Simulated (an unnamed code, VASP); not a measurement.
# Two plane-wave programs on Co

INCAR

```
PREC = Accurate
ENCUT = 520
EDIFF = 1E-6
ISMEAR = -1
SIGMA = 0.05
LREAL = F
LASPH = T
NELM = 150
ALGO = Normal
ISIF = 2
LWAVE = F
LCHARG = T
ISPIN = 2
MAGMOM = 1.558 1.558
LORBIT = 11
LMAXMIX = 4
GGA = CA
LELF = T
LVHAR = T
NBANDS = 20
```

Contents of KPOINTS:

```
Automatic mesh
0
Gamma
  15 15 8
```

POSCAR

```
Co
1.0
    2.4273810165      0.0000000000      0.0000000000
   -1.2136905082      2.1021736250      0.0000000000
    0.0000000000      0.0000000000      3.9230481332
Co
2
Direct
    0.3333333333      0.6666666667      0.2500000000
    0.6666666667      0.3333333333      0.7500000000
```

Input for the unnamed code:

```yaml
crystal:
  lattice:
    - [2.4273810165, 0.0, 0.0]
    - [-1.2136905082, 2.102173625, 0.0]
    - [0.0, 0.0, 3.9230481332]
  atoms:
    - { symbol: Co, position: [0.3333333333, 0.6666666667, 0.25], spin: 1.558 }
    - { symbol: Co, position: [0.6666666667, 0.3333333333, 0.75], spin: 1.558 }
hamiltonian:
  xc: lda
  pseudopotentials:
    kind: paw
    paw:
      Co: "pseudopotentials/Co.paw"
basis:
  ecutwfc: 420
  fft_grid_basis: typed
kpoints:
  mp_grid: { grid: [15, 15, 8], shift: [0, 0, 0] }
magnetization:
  spin_polarized: true
scf:
  occupations: { method: fermi_dirac, width: 0.05 }
  lower_state_search: "off"
output:
  stress: true
```

Alike in both runs: task single point; functional LDA; k mesh 15 × 15 × 8; occupations fermi-dirac, width 0.05 eV; collinear spin.

|  | VASP | unnamed code |
| --- | --- | --- |
| version | VASP 6.6.1 | unnamed code |
| potentials or method | VASP PAW LDA potentials, release 64 (Co), cutoff 520 eV | plane waves (420 eV) with PAW, scalar-relativistic |
| valence electrons in the cell | 18 | 34 |

```tsv
	VASP	unnamed code	unnamed code less VASP
pressure (GPa)	-1.1	0.2	+1.30
traceless stress, the component that is largest in VASP (GPa)	-0.65	-0.62	+0.036
net moment per atom (μB)	1.49	1.52	+0.031
size of the moment on the site where the two differ most (μB)	1.48	1.56	+0.081
```

LDA's correlation is that of Perdew and Zunger in VASP and of Perdew and Wang (1992) in the unnamed code. Site moments also hang on the region over which each program counts them. VASP's potentials hold 18 valence electrons a cell and the unnamed code's 34, so a difference there can come from the potentials and not from the codes.

How long it took:

- unnamed code: 5.4 s of wall time on 2 threads of an Arm Neoverse V1, started by `dft run input.yaml --threads 2 --pin off --max-ram 5120MiB --backend cpu --events-out ev --progress --plain --runs-dir out`.

Each time is that of a single run on a host shared with other jobs, which can slow it. A run may also have computed things that aren't shown. The unnamed code was a development build.
